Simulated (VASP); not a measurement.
# B3P2 (P4mm) in VASP: relaxation of cell and atoms with PBE

Aim: the relaxation of cell and atoms of B3P2 with PBE.

Program: VASP 6.6.1. These are calculated values, not measurements. Logs are shortened: lines on timing, memory, paths and dates and some standing lists are left out, and cuts for length are marked.

### 1 The cell of the first run

Symmetry: P4mm, No. 99, tetragonal system. Conventional cell: a = 3.393 Å, b = 3.393 Å, c = 4.997 Å, α = 90.00°, β = 90.00°, γ = 90.00°. Within 2.9 Å of B (site symmetry 2mm) lie 4 P at 2.17 to 2.25 Å and 6 B at 2.19 to 2.40 Å. Within 2.9 Å of B (site symmetry 4mm) lie 4 B at 2.19 Å and 6 P at 2.24 to 2.75 Å. P (site symmetry 4mm) has 6 B at 2.17 to 2.75 Å within 2.9 Å. P (site symmetry 4mm) has 8 B at 2.25 to 2.40 Å within 3.0 Å.

The cell was generated, and may not be a known phase.

### 2 Relaxation of cell and atoms, PBE

Contents of INCAR:

```
  PREC = Accurate
  ENCUT = 500
  EDIFF = 1E-7
  ISMEAR = 0
  SIGMA = 0.2
  LREAL = False
  LASPH = True
  NELM = 120
  ALGO = Normal
  ISIF = 3
  LWAVE = False
  LCHARG = False
  GGA = PE
  IBRION = 2
  NSW = 36
  EDIFFG = -0.08
  GGA_COMPAT = False
  NELMIN = 4
```

Contents of KPOINTS:

```
Automatic mesh
0
Gamma
  5 5 3
```

Contents of POSCAR:

```
B3P2
1.0
    3.3925207600      0.0000000000      0.0000000000
    0.0000000000      3.3925207600      0.0000000000
    0.0000000000      0.0000000000      4.9967720400
B P
3 2
Direct
    0.5000000000      0.0000000000      0.9934612500
    0.0000000000      0.5000000000      0.9934612500
    0.0000000000      0.0000000000      0.2721384500
    0.0000000000      0.0000000000      0.7211286400
    0.5000000000      0.5000000000      0.2898103300
```

Potentials or basis: VASP PAW PBE potentials, release 64 (B, P).

Launch:

```sh
cat potpaw_PBE.64/B/POTCAR potpaw_PBE.64/P/POTCAR > POTCAR
mpirun -np 1 vasp_std > vasp.out
```

OUTCAR:

```text
PREC = Accurate
   ENCUT = 500
   EDIFF = 1E-7
   ISMEAR = 0
   LREAL = False
   LASPH = True
   NELM = 120
   ISIF = 3
   GGA = PE
   IBRION = 2
   NSW = 36
   EDIFFG = -0.08
   NELMIN = 4

 ion  position               nearest neighbor table
   1  0.500  0.000  0.993-   4 2.17   4 2.17   5 2.25   5 2.25
   2  0.000  0.500  0.993-   4 2.17   4 2.17   5 2.25   5 2.25
   3  0.000  0.000  0.272-   4 2.24   5 2.40   5 2.40   5 2.40   5 2.40
   4  0.000  0.000  0.721-   1 2.17   2 2.17   2 2.17   1 2.17   3 2.24
   5  0.500  0.500  0.290-   1 2.25   2 2.25   1 2.25   2 2.25   3 2.40   3 2.40   3 2.40   3 2.40

  LATTYP: Found a simple tetragonal cell.
 ALAT       =     3.3925207600
 C/A-ratio  =     1.4728788395

  Lattice vectors:

 A1 = (   3.3925207600,   0.0000000000,   0.0000000000)
 A2 = (   0.0000000000,   3.3925207600,   0.0000000000)
 A3 = (   0.0000000000,   0.0000000000,   4.9967720400)

Analysis of symmetry for initial positions (statically):
=====================================================================
 Subroutine PRICEL returns:
 Original cell was already a primitive cell.

 Routine SETGRP: Setting up the symmetry group for a
 simple tetragonal supercell.

 Subroutine GETGRP returns: Found  8 space group operations
 (whereof  8 operations were pure point group operations)
 out of a pool of 16 trial point group operations.

The static configuration has the point symmetry C_4v.

Analysis of symmetry for dynamics (positions and initial velocities):
=====================================================================
 Subroutine PRICEL returns:
 Original cell was already a primitive cell.

 Routine SETGRP: Setting up the symmetry group for a
 simple tetragonal supercell.

 Subroutine GETGRP returns: Found  8 space group operations
 (whereof  8 operations were pure point group operations)
 out of a pool of 16 trial point group operations.

The dynamic configuration has the point symmetry C_4v.

 Subroutine INISYM returns: Found  8 space group operations
 (whereof  8 operations are pure point group operations),
 and found     1 'primitive' translations

----------------------------------------------------------------------------------------

                                     Primitive cell

  volume of cell :      57.5088

  direct lattice vectors                    reciprocal lattice vectors
     3.392520760  0.000000000  0.000000000     0.294766067  0.000000000  0.000000000
     0.000000000  3.392520760  0.000000000     0.000000000  0.294766067  0.000000000
     0.000000000  0.000000000  4.996772040     0.000000000  0.000000000  0.200129202

  length of vectors
     3.392520760  3.392520760  4.996772040     0.294766067  0.294766067  0.200129202

  position of ions in fractional coordinates (direct lattice)
     0.500000000  0.000000000  0.993461250
     0.000000000  0.500000000  0.993461250
     0.000000000  0.000000000  0.272138450
     0.000000000  0.000000000  0.721128640
     0.500000000  0.500000000  0.289810330

  ion indices of the primitive-cell ions
   primitive index   ion index
                 1           1
                 2           2
                 3           3
                 4           4
                 5           5

----------------------------------------------------------------------------------------

 KPOINTS: Automatic mesh

Automatic generation of k-mesh.
 Grid dimensions read from file:
 generate k-points for:    5    5    3

 Generating k-lattice:

  Cartesian coordinates                     Fractional coordinates (reciprocal lattice)
     0.058953213  0.000000000  0.000000000     0.200000000  0.000000000  0.000000000
     0.000000000  0.058953213  0.000000000     0.000000000  0.200000000  0.000000000
     0.000000000  0.000000000  0.066709734     0.000000000  0.000000000  0.333333333

  Length of vectors
     0.058953213  0.058953213  0.066709734

  Shift w.r.t. Gamma in fractional coordinates (k-lattice)
     0.000000000  0.000000000  0.000000000

 Subroutine IBZKPT returns following result:
 ===========================================

 Found     12 irreducible k-points:

 Following reciprocal coordinates:
            Coordinates               Weight
  0.000000  0.000000  0.000000      1.000000
  0.200000  0.000000  0.000000      4.000000
  0.400000  0.000000  0.000000      4.000000
  0.200000  0.200000  0.000000      4.000000
  0.400000  0.200000  0.000000      8.000000
  0.400000  0.400000  0.000000      4.000000
  0.000000  0.000000  0.333333      2.000000
  0.200000  0.000000  0.333333      8.000000
  0.400000  0.000000  0.333333      8.000000
  0.200000  0.200000  0.333333      8.000000
  0.400000  0.200000  0.333333     16.000000
  0.400000  0.400000  0.333333      8.000000
   k-points           NKPTS =     12   k-points in BZ     NKDIM =     12   number of bands    NBANDS=     13
   number of dos      NEDOS =    301   number of ions     NIONS =      5
   total plane-waves  NPLWV =  28224
   dimension x,y,z NGX =    28 NGY =   28 NGZ =   36
   dimension x,y,z NGXF=    56 NGYF=   56 NGZF=   72
   ions per type =               3   2
   NGX,Y,Z   is equivalent  to a cutoff of  13.72, 13.72, 11.98 a.u.
   NGXF,Y,Z  is equivalent  to a cutoff of  27.44, 27.44, 23.95 a.u.
 SYSTEM =  unknown system
   PREC   = accura    normal or accurate (medium, high low for compatibility)
   ISTART =      0    job   : 0-new  1-cont  2-samecut
   ICHARG =      2    charge: 1-file 2-atom 10-const
   ISPIN  =      1    spin polarized calculation?
   LNONCOLLINEAR =      F non collinear calculations
   LSORBIT =      F    spin-orbit coupling
   LASPH  =      T    aspherical Exc in radial PAW
   ENCUT  =  500.0 eV  36.75 Ry    6.06 a.u.   6.19  6.19  9.11*2*pi/ulx,y,z
   NELM   =    120;   NELMIN=  4; NELMDL= -5     # of ELM steps
   EDIFF  = 0.1E-06   stopping-criterion for ELM
   LREAL  =      F    real-space projection
   EDIFFG = -.8E-01   stopping-criterion for IOM
   NSW    =     36    number of steps for IOM
   IBRION =      2    ionic relax: 0-MD 1-quasi-New 2-CG
   NFREE  =      1    steps in history (QN), initial steepest desc. (CG)
   ISIF   =      3    stress and relaxation
   ISYM   =      2    0-nonsym 1-usesym 2-fastsym
   POTIM  = 0.5000    time-step for ionic-motion
   TEBEG  =    0.0;   TEEND  =   0.0 temperature during run
   PSTRESS=    0.0 pullay stress
   NELECT =      19.0000    total number of electrons
   NUPDOWN=      -1.0000    fix difference up-down
   EMIN   =  10.00;   EMAX   =-10.00  energy-range for DOS
   EFERMI =   0.00;   METHOD = LEGACY
   ISMEAR =     0;   SIGMA  =   0.20  broadening in eV -4-tet -1-fermi 0-gaus
   EFERMI_NEDOS =   21; number of points for ismear=-14 and -15
   IALGO  =     38    algorithm
   IMIX   =      4    mixing-type and parameters
     AMIX     =   0.40;   BMIX     =  1.00
     AMIX_MAG =   1.60;   BMIX_MAG =  1.00
  volume/ion in A,a.u.               =      11.50        77.62
  Fermi-wavevector in a.u.,A,eV,Ry     =   1.131743  2.138684 17.426918  1.280842
  Thomas-Fermi vector in A             =   2.268443
   LORBIT       =      0    0 simple, 1 ext, 2 COOP (PROOUT), +10 PAW based schemes
   GGA     = PE    functional components
   LHFCALC =     F    Hartree Fock is set to
   AEXX    =    0.0000 exact exchange contribution
   IVDW    =     0    specifies the selected vdW correction
   LEPSILON=     F    determine dielectric tensor
   LRPA    =     F    only Hartree local field effects (RPA)
 conjugate gradient relaxation of ions
 non-spin polarized calculation
 Gauss-broadening in eV      SIGMA  =   0.20
  energy-cutoff  :      500.00
  volume of cell :       57.51
 maximum number of plane-waves:      1472
 NGX is ok and might be reduce to    28

--------------------------------------- Ionic step        1  -------------------------------------------

 number of electron      19.0000003 magnetization

 Free energy of the ion-electron system (eV)
  ---------------------------------------------------
  ext. energy  EPLUGINS =         0.00000000
  ---------------------------------------------------
  free energy    TOTEN  =       -24.76922416 eV

  energy without entropy =      -24.72040461  energy(sigma->0) =      -24.74481438

------------------------ aborting loop because EDIFF is reached ----------------------------------------

  FORCE on cell =-STRESS in cart. coord.  units (eV):
  Direction    XX          YY          ZZ          XY          YZ          ZX
  --------------------------------------------------------------------------------------
  -------------------------------------------------------------------------------------
  Total       -2.3805536     -2.3805536     -8.7379653      0.0000000      0.0000000     -0.0000000
  in kB      -66.3214459    -66.3214459   -243.4368568      0.0000000      0.0000000     -0.0000000
  external PRESSURE =    -125.3599162 kB  Pullay stress =       0.0000000 kB
[... 98 lines left out ...]
  FREE ENERGIE OF THE ION-ELECTRON SYSTEM (eV)
  ---------------------------------------------------
  free  energy   TOTEN  =       -25.3309671004 eV

  energy  without entropy=      -25.2981146369  energy(sigma->0) =      -25.31454087

[... ionic steps 4 to 8 ...]

--------------------------------------- Ionic step        9  -------------------------------------------

 number of electron      18.9999999 magnetization

------------------------ aborting loop because EDIFF is reached ----------------------------------------

  FORCE on cell =-STRESS in cart. coord.  units (eV):
  Direction    XX          YY          ZZ          XY          YZ          ZX
  --------------------------------------------------------------------------------------
  -------------------------------------------------------------------------------------
  Total        0.1266018      0.1266018     -0.7389178      0.0000000      0.0000000      0.0000000
  in kB        3.7359055      3.7359055    -21.8047981      0.0000000      0.0000000      0.0000000
  external PRESSURE =      -4.7776624 kB  Pullay stress =       0.0000000 kB
[... 63 lines left out ...]
  energy  without entropy=      -25.5952353926  energy(sigma->0) =      -25.61384432

--------------------------------------- Ionic step       11  -------------------------------------------

 number of electron      18.9999998 magnetization

 Free energy of the ion-electron system (eV)
  ---------------------------------------------------
  ext. energy  EPLUGINS =         0.00000000
  ---------------------------------------------------
  free energy    TOTEN  =       -25.63568446 eV

  energy without entropy =      -25.60050701  energy(sigma->0) =      -25.61809573

 E-fermi :   7.7259     XC(G=0): -11.1462

 val. band max:        7.5232043543   @ k =   0.2000   0.2000   0.0000
 cond. band min:       7.7336980112   @ k =   0.2000   0.2000   0.3333
 fundamental gap:      0.2104936569
 Fermi energy:         7.7259005521

 k-point     1 :       0.0000    0.0000    0.0000
  band No.  band energies     occupation
      1      -8.6027      2.00000
      2      -3.0650      2.00000
      3      -0.8032      2.00000
      4       1.0531      2.00000
      5       1.0531      2.00000
      6       3.9644      2.00000
      7       4.4815      2.00000
      8       7.0724      2.00000
      9       7.1142      1.99998
     10       7.1142      1.99998
     11       8.4146      0.00000
     12       9.4428      0.00000
     13       9.4428      0.00000
[... 206 lines left out ...]
  FREE ENERGIE OF THE ION-ELECTRON SYSTEM (eV)
  ---------------------------------------------------
  free  energy   TOTEN  =       -25.6356844555 eV

  energy  without entropy=      -25.6005070121  energy(sigma->0) =      -25.61809573

 reached required accuracy - stopping structural energy minimisation
```

Wall time 96 s (1 thread of Intel Xeon 8481C, shared host); peak memory 0.16 GiB.

What came out:

```yaml
Free_energy: -25.6357 eV
Relaxed_volume: 10.92 Å³/atom
Relaxed_cell: a = 3.504 Å, b = 3.504 Å, c = 4.447 Å, α = 90.00°, β = 90.00°, γ = 90.00°
Space_group_after_relaxing_to_0.1_Å: P4mm (No. 99)
Energy_gained_by_relaxing: 173.3 meV/atom
Ionic_steps: 11
Pressure_after_relaxing: 0.7 GPa
Largest_force_after_relaxing: 0.080 eV/Å
Band_gap_on_the_k_mesh: zero (an odd number of electrons rules out a gap without spin polarisation)
```

Forces on the atoms (eV/Å):
```
B    0.000  0.000 -0.043
B    0.000  0.000 -0.043
B    0.000  0.000  0.024
P    0.000  0.000 -0.018
P    0.000  0.000  0.080
```

The path:
```
step  energy change (eV)  largest force (eV/Å)  pressure (GPa)  volume (Å³)
   1              0.0000                1.8424          -12.54        57.51
   2             -0.5482                1.3311            7.74        50.27
   3             -0.5617                1.2009            4.44        51.10
   4             -0.7802                0.4585            6.93        50.86
   5             -0.7819                0.3252            7.36        50.82
   6             -0.8279                0.6538           -2.35        54.30
   7             -0.8393                0.3875            0.40        53.18
   8             -0.8501                0.3063           -0.06        53.64
   9             -0.8554                0.3340           -0.48        54.29
  10             -0.8632                0.1871            0.11        54.44
  11             -0.8665                0.0800            0.75        54.59
```

Final structure:
```xyz
5
Lattice="3.5037 0.0000 0.0000 0.0000 3.5037 0.0000 0.0000 0.0000 4.4474" Properties=species:S:1:pos:R:3 pbc="T T T"
B     1.7518    0.0000    4.3986
B     0.0000    1.7518    4.3986
B     0.0000    0.0000    1.3341
P     0.0000    3.5037    3.2873
P     1.7518    1.7518    1.1243
```

Caveat: the k points lie up to 0.47 Å⁻¹ apart in the final cell, too coarse for converged energies and pressures of a metal; an odd number of electrons without spin polarisation forces a metal; a magnetic or distorted state may lie lower; the relaxation stopped at a loose force limit of 0.08 eV/Å, so its end isn't a converged minimum.

The gap in the log of VASP goes by the Fermi energy; the results here count the filled bands.